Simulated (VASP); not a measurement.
# AlN in VASP: notebook

AlN is run at these levels: PBE; tasks: single point.

Program: VASP 6.6.1. These are calculated values, not measurements. Logs are shortened: lines on timing, memory, paths and dates and some standing lists are left out, and cuts for length are marked.

### Step 1. The cell of the first run

The structure is hexagonal, space group P6_3mc (No. 186). The conventional cell has a = 3.129 Å, b = 3.129 Å, c = 5.017 Å, α = 90.00°, β = 90.00°, γ = 120.00°. Al (site symmetry 3m) has 4 N at 1.90 to 1.91 Å within 2.5 Å. Within 2.5 Å of N (site symmetry 3m) lie 4 Al at 1.90 to 1.91 Å.

### Step 2. Single point, PBE

INCAR reads:

```
SYSTEM = AlN
  ALGO = Normal
  EDIFF = 1E-6
  ENCUT = 600
  GGA = PE
  GGA_COMPAT = .False.
  ISIF = 2
  ISMEAR = -1
  LASPH = .True.
  LCHARG = .False.
  LREAL = .False.
  LWAVE = .False.
  NBANDS = 16
  NELM = 120
  PREC = Accurate
  SIGMA = 0.02
```

KPOINTS reads:

```
k-points
0
Gamma
  12 12 7
  0 0 0
```

POSCAR reads:

```
AlN
1.0
    3.1285881360      0.0000000000      0.0000000000
   -1.5642940680      2.7094368037      0.0000000000
    0.0000000000      0.0000000000      5.0169550000
Al N
2 2
Direct
    0.6666666700      0.3333333300      0.4992870000
    0.3333333300      0.6666666700      0.9992870000
    0.6666666700      0.3333333300      0.8807130000
    0.3333333300      0.6666666700      0.3807130000
```

Potentials or basis: VASP PAW PBE potentials, release 64 (Al, N).

Run with:

```bash
$ cat potpaw_PBE.64/Al/POTCAR potpaw_PBE.64/N/POTCAR > POTCAR
$ mpirun -np 1 vasp_std > vasp.out
```

OUTCAR:

```text
SYSTEM = AlN
   EDIFF = 1E-6
   ENCUT = 600
   GGA = PE
   ISIF = 2
   ISMEAR = -1
   LASPH = .True.
   LREAL = .False.
   NELM = 120
   PREC = Accurate

 ion  position               nearest neighbor table
   1  0.667  0.333  0.499-   4 1.90   4 1.90   4 1.90   3 1.91   2 3.09   2 3.09   2 3.09   2 3.09
                             2 3.09   2 3.09
   2  0.333  0.667  0.999-   3 1.90   3 1.90   3 1.90   4 1.91   1 3.09   1 3.09   1 3.09   1 3.09
                             1 3.09   1 3.09
   3  0.667  0.333  0.881-   2 1.90   2 1.90   2 1.90   1 1.91
   4  0.333  0.667  0.381-   1 1.90   1 1.90   1 1.90   2 1.91

  LATTYP: Found a hexagonal cell.
 ALAT       =     3.1285881360
 C/A-ratio  =     1.6035843588

  Lattice vectors:

 A1 = (   3.1285881360,   0.0000000000,   0.0000000000)
 A2 = (  -1.5642940680,   2.7094368037,   0.0000000000)
 A3 = (   0.0000000000,   0.0000000000,   5.0169550000)

Analysis of symmetry for initial positions (statically):
=====================================================================
 Subroutine PRICEL returns:
 Original cell was already a primitive cell.

 Routine SETGRP: Setting up the symmetry group for a
 hexagonal supercell.

 Subroutine GETGRP returns: Found 12 space group operations
 (whereof  6 operations were pure point group operations)
 out of a pool of 24 trial point group operations.

The static configuration has the point symmetry C_3v.
 The point group associated with its full space group is C_6v.

Analysis of symmetry for dynamics (positions and initial velocities):
=====================================================================
 Subroutine PRICEL returns:
 Original cell was already a primitive cell.

 Routine SETGRP: Setting up the symmetry group for a
 hexagonal supercell.

 Subroutine GETGRP returns: Found 12 space group operations
 (whereof  6 operations were pure point group operations)
 out of a pool of 24 trial point group operations.

The dynamic configuration has the point symmetry C_3v.
 The point group associated with its full space group is C_6v.

 Subroutine INISYM returns: Found 12 space group operations
 (whereof  6 operations are pure point group operations),
 and found     1 'primitive' translations

----------------------------------------------------------------------------------------

                                     Primitive cell

  volume of cell :      42.5273

  direct lattice vectors                    reciprocal lattice vectors
     3.128588136  0.000000000  0.000000000     0.319632996  0.184540196  0.000000000
    -1.564294068  2.709436804  0.000000000     0.000000000  0.369080393  0.000000000
     0.000000000  0.000000000  5.016955000     0.000000000  0.000000000  0.199324092

  length of vectors
     3.128588136  3.128588136  5.016955000     0.369080393  0.369080393  0.199324092

  position of ions in fractional coordinates (direct lattice)
     0.666666670  0.333333330  0.499287000
     0.333333330  0.666666670  0.999287000
     0.666666670  0.333333330  0.880713000
     0.333333330  0.666666670  0.380713000

  ion indices of the primitive-cell ions
   primitive index   ion index
                 1           1
                 2           2
                 3           3
                 4           4

----------------------------------------------------------------------------------------

 KPOINTS: k-points

Automatic generation of k-mesh.
 Grid dimensions read from file:
 generate k-points for:   12   12    7

 Generating k-lattice:

  Cartesian coordinates                     Fractional coordinates (reciprocal lattice)
     0.026636083  0.015378350  0.000000000     0.083333333  0.000000000  0.000000000
     0.000000000  0.030756699  0.000000000     0.000000000  0.083333333  0.000000000
     0.000000000  0.000000000  0.028474870     0.000000000  0.000000000  0.142857143

  Length of vectors
     0.030756699  0.030756699  0.028474870

  Shift w.r.t. Gamma in fractional coordinates (k-lattice)
     0.000000000  0.000000000  0.000000000

 Subroutine IBZKPT returns following result:
 ===========================================

 Found     76 irreducible k-points:

 Following reciprocal coordinates:
            Coordinates               Weight
  0.000000  0.000000  0.000000      1.000000
  0.083333  0.000000  0.000000      6.000000
  0.166667 -0.000000  0.000000      6.000000
  0.250000  0.000000  0.000000      6.000000
  0.333333 -0.000000  0.000000      6.000000
  0.416667  0.000000  0.000000      6.000000
[... 16 lines left out ...]
  0.250000  0.000000  0.142857     12.000000
  0.333333 -0.000000  0.142857     12.000000
 [... further k-points ...]
   k-points           NKPTS =     76   k-points in BZ     NKDIM =     76   number of bands    NBANDS=     16
   number of dos      NEDOS =    301   number of ions     NIONS =      4
   total plane-waves  NPLWV =  31360
   dimension x,y,z NGX =    28 NGY =   28 NGZ =   40
   dimension x,y,z NGXF=    56 NGYF=   56 NGZF=   80
   ions per type =               2   2
   NGX,Y,Z   is equivalent  to a cutoff of  14.88, 14.88, 13.25 a.u.
   NGXF,Y,Z  is equivalent  to a cutoff of  29.76, 29.76, 26.51 a.u.
 SYSTEM =  AlN
   PREC   = accura    normal or accurate (medium, high low for compatibility)
   ISTART =      0    job   : 0-new  1-cont  2-samecut
   ICHARG =      2    charge: 1-file 2-atom 10-const
   ISPIN  =      1    spin polarized calculation?
   LNONCOLLINEAR =      F non collinear calculations
   LSORBIT =      F    spin-orbit coupling
   LASPH  =      T    aspherical Exc in radial PAW
   ENCUT  =  600.0 eV  44.10 Ry    6.64 a.u.   6.25  6.25 10.02*2*pi/ulx,y,z
   NELM   =    120;   NELMIN=  2; NELMDL= -5     # of ELM steps
   EDIFF  = 0.1E-05   stopping-criterion for ELM
   LREAL  =      F    real-space projection
   EDIFFG = 0.1E-04   stopping-criterion for IOM
   NSW    =      0    number of steps for IOM
   IBRION =     -1    ionic relax: 0-MD 1-quasi-New 2-CG
   NFREE  =      0    steps in history (QN), initial steepest desc. (CG)
   ISIF   =      2    stress and relaxation
   ISYM   =      2    0-nonsym 1-usesym 2-fastsym
   POTIM  = 0.5000    time-step for ionic-motion
   TEBEG  =    0.0;   TEEND  =   0.0 temperature during run
   PSTRESS=    0.0 pullay stress
   NELECT =      16.0000    total number of electrons
   NUPDOWN=      -1.0000    fix difference up-down
   EMIN   =  10.00;   EMAX   =-10.00  energy-range for DOS
   EFERMI =   0.00;   METHOD = LEGACY
   ISMEAR =    -1;   SIGMA  =   0.02  broadening in eV -4-tet -1-fermi 0-gaus
   EFERMI_NEDOS =   21; number of points for ismear=-14 and -15
   IALGO  =     38    algorithm
   IMIX   =      4    mixing-type and parameters
     AMIX     =   0.40;   BMIX     =  1.00
     AMIX_MAG =   1.60;   BMIX_MAG =  1.00
  volume/ion in A,a.u.               =      10.63        71.75
  Fermi-wavevector in a.u.,A,eV,Ry     =   1.181841  2.233355 19.003903  1.396747
  Thomas-Fermi vector in A             =   2.318106
   LORBIT       =      0    0 simple, 1 ext, 2 COOP (PROOUT), +10 PAW based schemes
   GGA     = PE    functional components
   LHFCALC =     F    Hartree Fock is set to
   AEXX    =    0.0000 exact exchange contribution
   IVDW    =     0    specifies the selected vdW correction
   LEPSILON=     F    determine dielectric tensor
   LRPA    =     F    only Hartree local field effects (RPA)
 non-spin polarized calculation
  energy-cutoff  :      600.00
  volume of cell :       42.53
 maximum number of plane-waves:      1448
 NGX is ok and might be reduce to    28

 number of electron      15.9999999 magnetization

 Free energy of the ion-electron system (eV)
  ---------------------------------------------------
  ext. energy  EPLUGINS =         0.00000000
  ---------------------------------------------------
  free energy    TOTEN  =       -29.78357608 eV

  energy without entropy =      -29.78357608  energy(sigma->0) =      -29.78357608

 E-fermi :   6.3373     XC(G=0): -10.8325

 val. band max:        5.9731914337   @ k =   0.0000   0.0000   0.0000
 cond. band min:      10.0299275361   @ k =   0.0000   0.0000   0.0000
 fundamental gap:      4.0567361024
 Fermi energy:         6.3373139126

 k-point     1 :       0.0000    0.0000    0.0000
  band No.  band energies     occupation
      1      -9.0996      2.00000
      2      -7.0144      2.00000
      3       0.0631      2.00000
      4       5.1319      2.00000
      5       5.1319      2.00000
      6       5.7740      2.00000
[... 8 lines left out ...]
     15      18.9557      0.00000
     16      18.9557      0.00000

 k-point     2 :       0.0833    0.0000    0.0000
  band No.  band energies     occupation
      1      -9.0128      2.00000
      2      -6.9652      2.00000
      3       0.1671      2.00000
      4       4.7229      2.00000
      5       5.0171      2.00000
      6       5.3587      2.00000
[... 8 lines left out ...]
     15      18.9699      0.00000
     16      19.0326      0.00000

 k-point     3 :       0.1667   -0.0000    0.0000
  band No.  band energies     occupation
      1      -8.7599      2.00000
      2      -6.8307      2.00000
      3       0.4736      2.00000
      4       3.7269      2.00000
      5       4.4865      2.00000
      6       4.7466      2.00000
[... 8 lines left out ...]
     15      18.2124      0.00000
     16      18.6690      0.00000

 k-point     4 :       0.2500    0.0000    0.0000
  band No.  band energies     occupation
      1      -8.3668      2.00000
      2      -6.6528      2.00000
      3       0.9639      2.00000
      4       2.5676      2.00000
      5       3.5323      2.00000
      6       4.4354      2.00000
[... 8 lines left out ...]
     15      17.8963      0.00000
     16      19.1339      0.00000

 k-point     5 :       0.3333   -0.0000    0.0000
  band No.  band energies     occupation
      1      -7.8855      2.00000
      2      -6.5046      2.00000
      3       1.5172      2.00000
      4       1.6224      2.00000
      5       2.6826      2.00000
      6       4.1647      2.00000
[... 8 lines left out ...]
     15      17.8846      0.00000
     16      20.2071      0.00000

 k-point     6 :       0.4167    0.0000    0.0000
  band No.  band energies     occupation
      1      -7.4172      2.00000
      2      -6.4674      2.00000
      3       0.8419      2.00000
      4       2.0589      2.00000
      5       2.3037      2.00000
      6       3.9847      2.00000
[... 8 lines left out ...]
     15      18.3987      0.00000
     16      20.9877      0.00000
[... 267 lines left out ...]
 k-point    21 :       0.0833    0.0000    0.1429
  band No.  band energies     occupation
      1      -8.9371      2.00000
      2      -7.1103      2.00000
      3       0.4241      2.00000
      4       4.7583      2.00000
      5       5.0510      2.00000
      6       5.1214      2.00000
[... 8 lines left out ...]
     15      18.5837      0.00000
     16      18.7771      0.00000

 k-point    22 :       0.1667   -0.0000    0.1429
  band No.  band energies     occupation
      1      -8.6871      2.00000
      2      -6.9631      2.00000
      3       0.6907      2.00000
      4       3.7786      2.00000
      5       4.3119      2.00000
      6       4.7880      2.00000
[... 8 lines left out ...]
     15      18.3184      0.00000
     16      18.7684      0.00000

 k-point    23 :       0.2500    0.0000    0.1429
  band No.  band energies     occupation
      1      -8.2993      2.00000
      2      -6.7634      2.00000
      3       1.0683      2.00000
      4       2.6921      2.00000
      5       3.3944      2.00000
      6       4.4834      2.00000
[... 8 lines left out ...]
     15      18.1402      0.00000
     16      19.1817      0.00000

 k-point    24 :       0.3333   -0.0000    0.1429
  band No.  band energies     occupation
      1      -7.8267      2.00000
      2      -6.5846      2.00000
      3       1.1725      2.00000
      4       2.0521      2.00000
      5       2.6426      2.00000
      6       4.2173      2.00000
[... 8 lines left out ...]
     15      18.1901      0.00000
     16      20.1374      0.00000

 [... further k-points ...]
[... 5 lines left out ...]
  --------------------------------------------------------------------------------------
  -------------------------------------------------------------------------------------
  Total       -0.0332729     -0.0332729     -0.0354994      0.0000000      0.0000000      0.0000000
  in kB       -1.2535277     -1.2535277     -1.3374082      0.0000000      0.0000000      0.0000000
  external PRESSURE =      -1.2814879 kB  Pullay stress =       0.0000000 kB

 VOLUME and BASIS-vectors are now :
 -----------------------------------------------------------------------------
  energy-cutoff  :      600.00
  volume of cell :       42.53
      direct lattice vectors                 reciprocal lattice vectors
     3.128588136  0.000000000  0.000000000     0.319632996  0.184540196  0.000000000
    -1.564294068  2.709436804  0.000000000     0.000000000  0.369080393  0.000000000
     0.000000000  0.000000000  5.016955000     0.000000000  0.000000000  0.199324092

 POSITION                                       TOTAL-FORCE (eV/Angst)
 -----------------------------------------------------------------------------------
      1.56429      0.90315      2.50490        -0.000000      0.000000     -0.003265
     -0.00000      1.80629      5.01338        -0.000000      0.000000     -0.003265
      1.56429      0.90315      4.41850        -0.000000      0.000000      0.003265
     -0.00000      1.80629      1.91002         0.000000     -0.000000      0.003265
 -----------------------------------------------------------------------------------
    total drift:                               -0.000009      0.000005      0.000534

  FREE ENERGIE OF THE ION-ELECTRON SYSTEM (eV)
  ---------------------------------------------------
  free  energy   TOTEN  =       -29.7835760789 eV

  energy  without entropy=      -29.7835760789  energy(sigma->0) =      -29.78357608
```

Wall time 47 s (1 thread of Intel Xeon Platinum 8259CL at 2.50GHz (Skylake/Cascade Lake), shared host); peak memory 0.2 GiB.

Results:

* Free energy: -29.7836 eV
* Pressure: -0.1 GPa
* Largest force: 0.003 eV/Å
* Band gap on the k mesh: 4.06 eV

Forces on the atoms (eV/Å):
```
Al   0.000  0.000 -0.003
Al   0.000  0.000 -0.003
N    0.000  0.000  0.003
N    0.000  0.000  0.003
```

Levels at points of the mesh, in eV from the valence-band top:
```csv
k point,band 4,band 5,band 6,band 7,band 8,band 9,band 10,band 11,band 12,band 13
"(0.00, 0.00, 0.00)",-0.84,-0.84,-0.20,-0.20,0.00,4.06,6.52,10.47,11.04,11.04
"(0.50, 0.00, 0.00)",-4.12,-3.30,-2.05,-1.74,-0.68,5.76,5.77,8.04,10.15,10.82
```

### Step 3. Single point, PBE

INCAR reads:

```
SYSTEM = AlN
  PREC = Accurate
  ENCUT = 600
  EDIFF = 1E-6
  ISMEAR = -1
  SIGMA = 0.02
  LREAL = .False.
  LASPH = .True.
  NELM = 120
  ALGO = Normal
  ISIF = 2
  LWAVE = .False.
  LCHARG = .False.
  GGA = PE
  NBANDS = 16
  GGA_COMPAT = .False.
```

KPOINTS reads:

```
Automatic mesh
0
Gamma
  12 12 7
  0 0 0
```

POSCAR: that of step 2 with these lines changed.

```diff
@@ -8,3 +8,3 @@
 Direct
-    0.6666666700      0.3333333300      0.4992870000
+    0.6666666700      0.3333333300      0.5012802409
     0.3333333300      0.6666666700      0.9992870000
```

Potentials or basis: VASP PAW PBE potentials, release 64 (Al, N).

Run with:

```bash
$ cat potpaw_PBE.64/Al/POTCAR potpaw_PBE.64/N/POTCAR > POTCAR
$ mpirun -np 1 vasp_std > vasp.out
```

It took 67 s on 1 thread of Intel Xeon Platinum 8259CL at 2.50GHz (Skylake/Cascade Lake), shared host; peak memory 0.22 GiB.

It converged, with:

```
Free energy            : -29.7825 eV
Pressure               : -0.1 GPa
Largest force          : 0.210 eV/Å
Band gap on the k mesh : 4.07 eV
```

Forces on the atoms (eV/Å):
```
Al   0.000  0.000 -0.210
Al   0.000  0.000  0.079
N    0.000  0.000  0.066
N    0.000  0.000  0.065
```

Stress tensor (GPa, compression positive):
```
-0.32  0.00  0.00
 0.00 -0.32  0.00
 0.00  0.00  0.29
```

Levels at points of the mesh, in eV from the valence-band top:
| k point | band 6 | band 7 | band 8 | band 9 | band 10 | band 11 |
| --- | --- | --- | --- | --- | --- | --- |
| (0.00, 0.00, 0.00) | -0.17 | -0.17 | 0.00 | 4.07 | 6.54 | 10.47 |
| (0.50, 0.00, 0.00) | -2.03 | -1.74 | -0.66 | 5.77 | 5.78 | 8.05 |

A k mesh can miss the band edges.

### Step 4. Single point, PBE

INCAR reads:

```
PREC     = Accurate       # precision mode
ENCUT    = 600            # plane-wave cutoff, eV
EDIFF    = 1E-6           # SCF threshold, eV
ISMEAR   = -1             # smearing method
SIGMA    = 0.02           # smearing width, eV
LREAL    = False          # projectors in reciprocal space
LASPH    = True           # aspherical terms in the spheres
NELM     = 120            # most SCF steps
ALGO     = Normal         # electronic algorithm
ISIF     = 2              # what is computed and relaxed
LWAVE    = False          # write WAVECAR
LCHARG   = False          # write CHGCAR
GGA      = PE             # functional
NBANDS   = 16             # bands
GGA_COMPAT= False
```

KPOINTS reads:

```
Automatic mesh
0
Gamma
  12 12 7
```

POSCAR: that of step 3 with these lines changed.

```diff
@@ -8,3 +8,3 @@
 Direct
-    0.6666666700      0.3333333300      0.5012802409
+    0.6666666700      0.3333333300      0.4972937591
     0.3333333300      0.6666666700      0.9992870000
```

Run with:

```bash
$ cat potpaw_PBE.64/Al/POTCAR potpaw_PBE.64/N/POTCAR > POTCAR
$ mpirun -np 1 vasp_std > vasp.out
```

It took 66 s on 1 thread of Intel Xeon Platinum 8259CL at 2.50GHz (Skylake/Cascade Lake), shared host; peak memory 0.23 GiB.

The run converged. Its results:

* Free energy: -29.7826 eV
* Pressure: -0.1 GPa
* Largest force: 0.196 eV/Å
* Band gap on the k mesh: 4.04 eV

Forces in eV/Å, atoms in the order of the input:
```
Al   0.000  0.000  0.196
Al   0.000  0.000 -0.086
N    0.000  0.000 -0.053
N    0.000  0.000 -0.057
```

Stress tensor (GPa, compression positive):
```
 0.06  0.00  0.00
 0.00  0.06  0.00
 0.00  0.00 -0.55
```

Levels at points of the mesh, in eV from the valence-band top:
```tsv
k point	band 5	band 6	band 7	band 8	band 9	band 10	band 11	band 12
(0.00, 0.00, 0.00)	-0.87	-0.22	-0.22	0.00	4.04	6.51	10.46	11.02
(0.50, 0.00, 0.00)	-3.30	-2.07	-1.75	-0.70	5.75	5.76	8.02	10.14
```

### Step 5. Summary

| cell | gap on the mesh (eV) | pressure (GPa) | largest force (eV/Å) |
| --- | --- | --- | --- |
| as given, atomic positions A | 4.06 | -0.1 | - |
| as given, atomic positions B | 4.07 | -0.1 | 0.21 |
| as given, atomic positions C | 4.04 | -0.1 | 0.20 |

Alike in all rows: task single point; level PBE; potentials or basis VASP PAW PBE potentials, release 64 (Al, N); no spin polarisation; k mesh 12 × 12 × 7; cutoff (eV) 600; smearing fermi-dirac 0.02 eV.

Absolute energies hang on the potentials; compare differences alone.
